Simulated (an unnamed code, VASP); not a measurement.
**Sn in VASP and in the unnamed code**

The input INCAR:

```
SYSTEM = Sn
  ALGO = Fast
  EDIFF = 1E-6
  ENCUT = 520
  GGA = PS
  ISIF = 2
  ISMEAR = 0
  LASPH = .True.
  LCHARG = .True.
  LELF = .True.
  LREAL = .False.
  LVHAR = .True.
  LWAVE = .False.
  NBANDS = 13
  NELM = 60
  PREC = Accurate
  SIGMA = 0.15
```

The input KPOINTS:

```
k-points
0
Gamma
  18 18 18
  0 0 0
```

Contents of POSCAR:

```
Sn
1.0
   -1.9325448556      1.9325448556      1.8946518192
    1.9325448556     -1.9325448556      1.8946518192
    1.8567587828      1.8567587828     -1.8946518192
Sn
1
Direct
    0.0000000000      0.0000000000      0.0000000000
```

Input for the unnamed code:

```yaml
crystal:
  lattice:
    - [-1.9325448556, 1.9325448556, 1.8946518192]
    - [1.9325448556, -1.9325448556, 1.8946518192]
    - [1.8567587828, 1.8567587828, -1.8946518192]
  atoms:
    - { symbol: Sn, position: [0.0, 0.0, 0.0] }
basis:
  ecutwfc: 420
kpoints:
  mp_grid: { grid: [18, 18, 18] }
hamiltonian:
  xc: pbesol
scf:
  occupations: { method: gaussian, width: 0.15 }
output:
  forces: true
  stress: true
  eigenvalues: true
  write_density: true
  write_potential: true
  elf: true
  volumetric_format: npy
```

Change from the starting cell: strain -0.0400 x Voigt [0, 0, 0, 0, 0, 1], atoms carried along.

Alike in both runs: task single point; functional PBEsol; k mesh 18 × 18 × 18; occupations gaussian, width 0.15 eV; no spin polarisation.

|  | VASP | unnamed code |
| --- | --- | --- |
| version | VASP 6.6.1 | unnamed code |
| potentials or method | VASP PAW PBE potentials, release 64 (Sn_d) | scalar-relativistic, plane waves, PAW |
| plane-wave cutoff (eV) | 520 | 420 |
| valence electrons in the cell | 14 | 14 |

```csv
,VASP,unnamed code,unnamed code less VASP
gap on the k mesh at the Fermi level (eV),none,none,-
pressure (GPa),-1.9,-1.9,0.00
"traceless stress, the component that is largest in VASP (GPa)",0.60,0.59,-0.004
```

VASP's potentials were made for PBE, not for PBEsol. A gap of «none» marks a metal or a gap that the smearing closes.

Run times:

|  | VASP | unnamed code |
| --- | --- | --- |
| wall time | not given | 21 s |
| run on | 1 core | 1 thread |
| processor | Intel Xeon Platinum 8259CL (Skylake/Cascade Lake) | Arm Neoverse V1 |
| launch command | `mpirun -np 1 vasp_std > vasp.out` | `dft run input.yaml --threads 1 --pin off --max-ram 2560MiB --backend cpu --events-out ev --progress --plain --runs-dir out` |

Each time is that of a single run on a host shared with other jobs, which can slow it. A time includes anything else that the run computed. The unnamed code was a development build. These times show the scale of the cost.
